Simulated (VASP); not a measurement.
A run of VASP 6.6.1 is set up as follows.

File INCAR:

```
PREC = Accurate
ENCUT = 520
EDIFF = 1E-6
ISMEAR = 0
SIGMA = 0.05
LREAL = F
LASPH = T
NELM = 150
ALGO = Normal
ISIF = 2
LWAVE = F
LCHARG = F
ISPIN = 2
MAGMOM = 1.03 -0.01
LORBIT = 11
LMAXMIX = 6
LDAU = T
LDAUTYPE = 2
LDAUL = 3 -1
LDAUU = 3 0
LDAUJ = 0 0
LDAUPRINT = 1
GGA = PE
NBANDS = 20
```

File KPOINTS:

```
regular mesh
0
Gamma
  10 10 8
```

File POSCAR:

```
PaS
1.0
    3.7324179238      0.0000000000      0.0000000000
   -1.8662089619      3.2323687395      0.0000000000
    0.0000000000      0.0000000000      3.9096659940
Pa S
1 1
Direct
    0.0000000000      0.0000000000      0.0000000000
    0.6666666667      0.3333333333      0.5000000000
```

Potentials or basis: VASP PAW PBE potentials, release 64 (Pa, S).

The run is started by

```sh
$ cat potpaw_PBE.64/Pa/POTCAR potpaw_PBE.64/S/POTCAR > POTCAR
$ mpirun -np 1 vasp_std > vasp.out
```

**Question.** Estimate the site moments.

**Answer.** Pa +0.34; S -0.02 μB.

**Question.** What does it give for the pressure?

**Answer.** -7.3 GPa.

**Question.** Estimate the net moment.

**Answer.** 0.37 μB per cell.

Eigenvalues of the final occupation matrices:
```tsv
site	spin	trace	eigenvalues
site 1 f	1	0.69	0.03 0.03 0.03 0.09 0.13 0.18 0.18
site 1 f	2	0.39	0.03 0.03 0.04 0.04 0.07 0.07 0.13
```

Caveat: the cell stands under tension; a moment this small can come from the mesh or the smearing; spin-orbit coupling is left out, which moves the levels of the heavy elements.

The PBE+U single point behind this (2 atoms in its input) took 11 min of wall time on one MPI rank of Intel Xeon Platinum 8375C (Ice Lake). The host was shared, so the time is rough.
